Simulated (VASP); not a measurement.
# P in VASP: notebook

The runs below take P through single point, with PBE.

Program: VASP 6.6.1. These are calculated values, not measurements. Logs are shortened: lines on timing, memory, paths and dates and some standing lists are left out, and cuts for length are marked.

## Step 1: The cell of the first run

The cell holds a slab with vacuum, 1 atom: a = 2.281 Å, b = 2.281 Å, c = 16.000 Å, α = 90.00°, β = 90.00°, γ = 90.00°.

## Step 2: Single point, PBE

INCAR reads:

```
SYSTEM = P
  ALGO = Normal
  DIPOL = 0.5 0.5 0.500
  EDIFF = 1E-6
  EFIELD = -0.5
  ENCUT = 400
  GGA = PE
  GGA_COMPAT = .FALSE.
  IDIPOL = 3
  ISIF = 2
  ISMEAR = -1
  LASPH = .TRUE.
  LCHARG = .FALSE.
  LDIPOL = .TRUE.
  LREAL = .FALSE.
  LWAVE = .FALSE.
  NBANDS = 8
  NELM = 120
  NELMDL = -8
  PREC = Accurate
  SIGMA = 0.02
```

KPOINTS reads:

```
k-points
0
G
  15 15 1
  0 0 0
```

POSCAR reads:

```
P
1.0
    2.2809283490      0.0000000000      0.0000000000
    0.0000000000      2.2809283490      0.0000000000
    0.0000000000      0.0000000000     16.0000000000
P
1
Direct
    0.0000000000      0.0000000000      0.5000000000
```

Potentials or basis: VASP PAW PBE potentials, release 64 (P).

On the command line:

```console
cat potpaw_PBE.64/P/POTCAR > POTCAR
mpirun -np 1 vasp_std > vasp.out
```

OUTCAR:

```text
SYSTEM = P
   EDIFF = 1E-6
   ENCUT = 400
   GGA = PE
   ISIF = 2
   ISMEAR = -1
   LASPH = .TRUE.
   LREAL = .FALSE.
   NELM = 120
   NELMDL = -8
   PREC = Accurate

 ion  position               nearest neighbor table
   1  0.000  0.000  0.500-

  LATTYP: Found a simple tetragonal cell.
 ALAT       =     2.2809283490
 C/A-ratio  =     7.0146876850

  Lattice vectors:

 A1 = (   2.2809283490,   0.0000000000,   0.0000000000)
 A2 = (   0.0000000000,   2.2809283490,   0.0000000000)
 A3 = (   0.0000000000,   0.0000000000,  16.0000000000)

Analysis of symmetry for initial positions (statically):
=====================================================================
 Subroutine PRICEL returns:
 Original cell was already a primitive cell.

 Routine SETGRP: Setting up the symmetry group for a
 simple tetragonal supercell.

 Subroutine GETGRP returns: Found 16 space group operations
 (whereof 16 operations were pure point group operations)
 out of a pool of 16 trial point group operations.

The static configuration has the point symmetry D_4h.

Analysis of symmetry for dynamics (positions and initial velocities):
=====================================================================
 An external electric field (EFIELD) may reduce the allowed symmetry operations
 Subroutine PRICEL returns:
 Original cell was already a primitive cell.

 Routine SETGRP: Setting up the symmetry group for a
 simple tetragonal supercell.

 Subroutine GETGRP returns: Found  8 space group operations
 (whereof  8 operations were pure point group operations)
 out of a pool of 16 trial point group operations.

The dynamic configuration has the point symmetry C_4v.

 Subroutine INISYM returns: Found  8 space group operations
 (whereof  8 operations are pure point group operations),
 and found     1 'primitive' translations

----------------------------------------------------------------------------------------

                                     Primitive cell

  volume of cell :      83.2421

  direct lattice vectors                    reciprocal lattice vectors
     2.280928349  0.000000000  0.000000000     0.438417980  0.000000000  0.000000000
     0.000000000  2.280928349  0.000000000     0.000000000  0.438417980  0.000000000
     0.000000000  0.000000000 16.000000000     0.000000000  0.000000000  0.062500000

  length of vectors
     2.280928349  2.280928349 16.000000000     0.438417980  0.438417980  0.062500000

  position of ions in fractional coordinates (direct lattice)
     0.000000000  0.000000000  0.500000000

  ion indices of the primitive-cell ions
   primitive index   ion index
                 1           1

----------------------------------------------------------------------------------------

 KPOINTS: k-points

Automatic generation of k-mesh.
 Grid dimensions read from file:
 generate k-points for:   15   15    1

 Generating k-lattice:

  Cartesian coordinates                     Fractional coordinates (reciprocal lattice)
     0.029227865  0.000000000  0.000000000     0.066666667  0.000000000  0.000000000
     0.000000000  0.029227865  0.000000000     0.000000000  0.066666667  0.000000000
     0.000000000  0.000000000  0.062500000     0.000000000  0.000000000  1.000000000

  Length of vectors
     0.029227865  0.029227865  0.062500000

  Shift w.r.t. Gamma in fractional coordinates (k-lattice)
     0.000000000  0.000000000  0.000000000

 Subroutine IBZKPT returns following result:
 ===========================================

 Found     36 irreducible k-points:

 Following reciprocal coordinates:
            Coordinates               Weight
  0.000000  0.000000  0.000000      1.000000
  0.066667  0.000000  0.000000      4.000000
  0.133333  0.000000  0.000000      4.000000
  0.200000  0.000000  0.000000      4.000000
  0.266667  0.000000  0.000000      4.000000
  0.333333  0.000000  0.000000      4.000000
[... 16 lines left out ...]
  0.266667  0.200000  0.000000      8.000000
  0.333333  0.200000  0.000000      8.000000
 [... further k-points ...]
   k-points           NKPTS =     36   k-points in BZ     NKDIM =     36   number of bands    NBANDS=      8
   number of dos      NEDOS =    301   number of ions     NIONS =      1
   total plane-waves  NPLWV =  27648
   dimension x,y,z NGX =    16 NGY =   16 NGZ =  108
   dimension x,y,z NGXF=    32 NGYF=   32 NGZF=  216
   ions per type =               1
   NGX,Y,Z   is equivalent  to a cutoff of  11.66, 11.66, 11.22 a.u.
   NGXF,Y,Z  is equivalent  to a cutoff of  23.32, 23.32, 22.44 a.u.
 SYSTEM =  P
   PREC   = accura    normal or accurate (medium, high low for compatibility)
   ISTART =      0    job   : 0-new  1-cont  2-samecut
   ICHARG =      2    charge: 1-file 2-atom 10-const
   ISPIN  =      1    spin polarized calculation?
   LNONCOLLINEAR =      F non collinear calculations
   LSORBIT =      F    spin-orbit coupling
   LASPH  =      T    aspherical Exc in radial PAW
   ENCUT  =  400.0 eV  29.40 Ry    5.42 a.u.   3.72  3.72 26.09*2*pi/ulx,y,z
   NELM   =    120;   NELMIN=  2; NELMDL= -8     # of ELM steps
   EDIFF  = 0.1E-05   stopping-criterion for ELM
   LREAL  =      F    real-space projection
   EDIFFG = 0.1E-04   stopping-criterion for IOM
   NSW    =      0    number of steps for IOM
   IBRION =     -1    ionic relax: 0-MD 1-quasi-New 2-CG
   NFREE  =      0    steps in history (QN), initial steepest desc. (CG)
   ISIF   =      2    stress and relaxation
   ISYM   =      2    0-nonsym 1-usesym 2-fastsym
   POTIM  = 0.5000    time-step for ionic-motion
   TEBEG  =    0.0;   TEEND  =   0.0 temperature during run
   PSTRESS=    0.0 pullay stress
   NELECT =       5.0000    total number of electrons
   NUPDOWN=      -1.0000    fix difference up-down
   EMIN   =  10.00;   EMAX   =-10.00  energy-range for DOS
   EFERMI =   0.00;   METHOD = LEGACY
   ISMEAR =    -1;   SIGMA  =   0.02  broadening in eV -4-tet -1-fermi 0-gaus
   EFERMI_NEDOS =   21; number of points for ismear=-14 and -15
   IALGO  =     38    algorithm
   IMIX   =      4    mixing-type and parameters
     AMIX     =   0.40;   BMIX     =  1.00
     AMIX_MAG =   1.60;   BMIX_MAG =  1.00
  volume/ion in A,a.u.               =      83.24       561.75
  Fermi-wavevector in a.u.,A,eV,Ry     =   0.641136  1.211572  5.592754  0.411056
  Thomas-Fermi vector in A             =   1.707376
   LORBIT       =      0    0 simple, 1 ext, 2 COOP (PROOUT), +10 PAW based schemes
   GGA     = PE    functional components
   LHFCALC =     F    Hartree Fock is set to
   AEXX    =    0.0000 exact exchange contribution
   IVDW    =     0    specifies the selected vdW correction
   LEPSILON=     F    determine dielectric tensor
   LRPA    =     F    only Hartree local field effects (RPA)
 non-spin polarized calculation
  energy-cutoff  :      400.00
  volume of cell :       83.24
 maximum number of plane-waves:      1533
 NGX is ok and might be reduce to    16
   NGX =  7   NGY =  7   NGZ = 53

 number of electron       5.0000000 magnetization

 dipolmoment           0.000000      0.000000     -0.040663 electrons x Angstroem

 Free energy of the ion-electron system (eV)
  ---------------------------------------------------
  ext. energy  EPLUGINS =         0.00000000
  ---------------------------------------------------
  free energy    TOTEN  =        -4.87514945 eV

  energy without entropy =       -4.87332330  energy(sigma->0) =       -4.87423638

 E-fermi :  -2.5501     XC(G=0):  -2.8384

 val. band max:       -2.6160422042   @ k =   0.4000   0.4000   0.0000
 cond. band min:      -2.5422531588   @ k =   0.4667   0.0667   0.0000
 fundamental gap:      0.0737890454
 Fermi energy:        -2.5500819668

 k-point     1 :       0.0000    0.0000    0.0000
  band No.  band energies     occupation
      1     -17.6425      2.00000
      2      -7.2546      2.00000
      3       0.3309      0.00000
      4       1.2229      0.00000
      5       2.6415      0.00000
      6       4.4348      0.00000
      7       5.2982      0.00000
      8       6.3914      0.00000

 k-point     2 :       0.0667    0.0000    0.0000
  band No.  band energies     occupation
      1     -17.5230      2.00000
      2      -7.1413      2.00000
      3       0.4548      0.00000
      4       1.3442      0.00000
      5       2.7626      0.00000
      6       3.9742      0.00000
      7       4.5829      0.00000
      8       5.4307      0.00000

 k-point     3 :       0.1333    0.0000    0.0000
  band No.  band energies     occupation
      1     -17.1650      2.00000
      2      -6.8029      2.00000
      3       0.7724      0.00000
      4       1.3264      0.00000
      5       1.8399      0.00000
      6       3.1562      0.00000
      7       4.9467      0.00000
      8       5.8075      0.00000

 k-point     4 :       0.2000    0.0000    0.0000
  band No.  band energies     occupation
      1     -16.5713      2.00000
      2      -6.2445      2.00000
      3      -1.2299      0.00000
      4       1.4990      0.00000
      5       2.3910      0.00000
      6       3.7788      0.00000
      7       5.5672      0.00000
      8       6.4321      0.00000

 k-point     5 :       0.2667    0.0000    0.0000
  band No.  band energies     occupation
      1     -15.7468      2.00000
      2      -5.4783      2.00000
      3      -3.6527      2.00000
      4       2.3771      0.00000
      5       3.2721      0.00000
      6       4.6363      0.00000
      7       6.3902      0.00000
      8       7.2353      0.00000
[... 177 lines left out ...]
 k-point    22 :       0.2000    0.2000    0.0000
  band No.  band energies     occupation
      1     -15.5065      2.00000
      2      -5.2404      2.00000
      3      -1.4851      0.00000
      4       1.3986      0.00000
      5       2.7865      0.00000
      6       3.6889      0.00000
      7       4.9470      0.00000
      8       6.7538      0.00000

 k-point    23 :       0.2667    0.2000    0.0000
  band No.  band energies     occupation
      1     -14.6869      2.00000
      2      -4.4798      2.00000
      3      -3.0633      2.00000
      4       1.3516      0.00000
      5       3.6210      0.00000
      6       4.5308      0.00000
      7       5.7948      0.00000
      8       7.5587      0.00000

 k-point    24 :       0.3333    0.2000    0.0000
  band No.  band energies     occupation
      1     -13.6477      2.00000
      2      -5.0940      2.00000
      3      -3.5443      2.00000
      4       1.9979      0.00000
      5       4.7370      0.00000
      6       5.6534      0.00000
      7       6.2523      0.00000
      8       7.2376      0.00000

 [... further k-points ...]

------------------------ aborting loop because EDIFF is reached ----------------------------------------

 vacuum level on the upper side and lower side of the slab       (xc-potential included)         3.150        -3.196

  FORCE on cell =-STRESS in cart. coord.  units (eV):
  Direction    XX          YY          ZZ          XY          YZ          ZX
  --------------------------------------------------------------------------------------
  -------------------------------------------------------------------------------------
  Total        0.5166709      0.5166709     -0.0199924      0.0000000      0.0000000      0.0000000
  in kB        9.9444618      9.9444618     -0.3847972      0.0000000      0.0000000      0.0000000
  external PRESSURE =       6.5013754 kB  Pullay stress =       0.0000000 kB

 VOLUME and BASIS-vectors are now :
 -----------------------------------------------------------------------------
  energy-cutoff  :      400.00
  volume of cell :       83.24
      direct lattice vectors                 reciprocal lattice vectors
     2.280928349  0.000000000  0.000000000     0.438417980  0.000000000  0.000000000
     0.000000000  2.280928349  0.000000000     0.000000000  0.438417980  0.000000000
     0.000000000  0.000000000 16.000000000     0.000000000  0.000000000  0.062500000

 POSITION                                       TOTAL-FORCE (eV/Angst)
 -----------------------------------------------------------------------------------
      0.00000      0.00000      8.00000         0.000000     -0.000000     -0.000002
 -----------------------------------------------------------------------------------
    total drift:                                0.000000      0.000000     -0.000002

  FREE ENERGIE OF THE ION-ELECTRON SYSTEM (eV)
  ---------------------------------------------------
  free  energy   TOTEN  =        -4.8751494535 eV

  energy  without entropy=       -4.8733233038  energy(sigma->0) =       -4.87423638

 vacuum level on the upper side and lower side of the slab         5.583        -0.716
```

Wall time 18 s (1 thread of Intel Xeon 8481C, shared host); peak memory 0.16 GiB.

What came out:

| Property | Result |
| --- | --- |
| Free energy | -4.8751 eV |
| Band gap on the k mesh | zero (an odd number of electrons rules out a gap without spin polarisation) |

Caveat: an odd number of electrons without spin polarisation forces a metal; a magnetic or distorted state may lie lower.

## Step 3: Single point, PBE

INCAR reads:

```
PREC = Accurate ; ENCUT = 400
EDIFF = 1E-6 ; ISMEAR = -1
SIGMA = 0.02 ; LREAL = F
LASPH = T ; NELM = 120
ALGO = Normal ; ISIF = 2
LWAVE = F ; LCHARG = T
LDIPOL = T ; IDIPOL = 3
DIPOL = 0.5 0.5 0.500 ; GGA = PE
LELF = T ; LVHAR = T
LVACPOTAV = T ; NBANDS = 8
EFIELD = -0.5 ; GGA_COMPAT = F
NELMDL = -8
```

KPOINTS reads:

```
regular mesh
0
Gamma
  15 15 1
```

POSCAR is that of step 2.

Potentials or basis: VASP PAW PBE potentials, release 64 (P).

On the command line:

```console
cat potpaw_PBE.64/P/POTCAR > POTCAR
mpirun -np 1 vasp_std > vasp.out
```

OUTCAR:

```text
PREC = Accurate
   ENCUT = 400
   EDIFF = 1E-6
   ISMEAR = -1
   LREAL = F
   LASPH = T
   NELM = 120
   ISIF = 2
   GGA = PE
   NELMDL = -8

 ion  position               nearest neighbor table
   1  0.000  0.000  0.500-

  LATTYP: Found a simple tetragonal cell.
 ALAT       =     2.2809283490
 C/A-ratio  =     7.0146876850

  Lattice vectors:

 A1 = (   2.2809283490,   0.0000000000,   0.0000000000)
 A2 = (   0.0000000000,   2.2809283490,   0.0000000000)
 A3 = (   0.0000000000,   0.0000000000,  16.0000000000)

Analysis of symmetry for initial positions (statically):
=====================================================================
 Subroutine PRICEL returns:
 Original cell was already a primitive cell.

 Routine SETGRP: Setting up the symmetry group for a
 simple tetragonal supercell.

 Subroutine GETGRP returns: Found 16 space group operations
 (whereof 16 operations were pure point group operations)
 out of a pool of 16 trial point group operations.

The static configuration has the point symmetry D_4h.

Analysis of symmetry for dynamics (positions and initial velocities):
[... 161 lines left out ...]

 val. band max:       -2.6160422042   @ k =   0.4000   0.4000   0.0000
 cond. band min:      -2.5422531588   @ k =   0.4667   0.0667   0.0000
 fundamental gap:      0.0737890454
 Fermi energy:        -2.5500819668

 k-point     1 :       0.0000    0.0000    0.0000
  band No.  band energies     occupation
      1     -17.6425      2.00000
      2      -7.2546      2.00000
      3       0.3309      0.00000
      4       1.2229      0.00000
      5       2.6415      0.00000
      6       4.4348      0.00000
      7       5.2982      0.00000
      8       6.3914      0.00000
[... 243 lines left out ...]
 k-point    24 :       0.3333    0.2000    0.0000
  band No.  band energies     occupation
      1     -13.6477      2.00000
      2      -5.0940      2.00000
      3      -3.5443      2.00000
      4       1.9979      0.00000
      5       4.7370      0.00000
      6       5.6534      0.00000
      7       6.2523      0.00000
      8       7.2376      0.00000

 [... further k-points ...]

------------------------ aborting loop because EDIFF is reached ----------------------------------------

  FORCE on cell =-STRESS in cart. coord.  units (eV):
  Direction    XX          YY          ZZ          XY          YZ          ZX
  --------------------------------------------------------------------------------------
  -------------------------------------------------------------------------------------
  Total        0.5166709      0.5166709     -0.0199924      0.0000000      0.0000000      0.0000000
  in kB        9.9444618      9.9444618     -0.3847972      0.0000000      0.0000000      0.0000000
  external PRESSURE =       6.5013754 kB  Pullay stress =       0.0000000 kB

 VOLUME and BASIS-vectors are now :
 -----------------------------------------------------------------------------
  energy-cutoff  :      400.00
  volume of cell :       83.24
      direct lattice vectors                 reciprocal lattice vectors
     2.280928349  0.000000000  0.000000000     0.438417980  0.000000000  0.000000000
     0.000000000  2.280928349  0.000000000     0.000000000  0.438417980  0.000000000
     0.000000000  0.000000000 16.000000000     0.000000000  0.000000000  0.062500000

 POSITION                                       TOTAL-FORCE (eV/Angst)
 -----------------------------------------------------------------------------------
      0.00000      0.00000      8.00000         0.000000     -0.000000     -0.000002
 -----------------------------------------------------------------------------------
    total drift:                                0.000000      0.000000     -0.000002

  FREE ENERGIE OF THE ION-ELECTRON SYSTEM (eV)
  ---------------------------------------------------
  free  energy   TOTEN  =        -4.8751494535 eV

  energy  without entropy=       -4.8733233038  energy(sigma->0) =       -4.87423638
```

Wall time 24 s (1 thread of Intel Xeon (Emerald Rapids), shared host); peak memory 0.16 GiB.

What came out:

| Item | Value |
| --- | --- |
| Free energy | -4.8751 eV |
| Band gap on the k mesh | zero (an odd number of electrons rules out a gap without spin polarisation) |

Caveat: an odd number of electrons without spin polarisation forces a metal; a magnetic or distorted state may lie lower.

The gap in the log of VASP goes by the Fermi energy; the results here count the filled bands.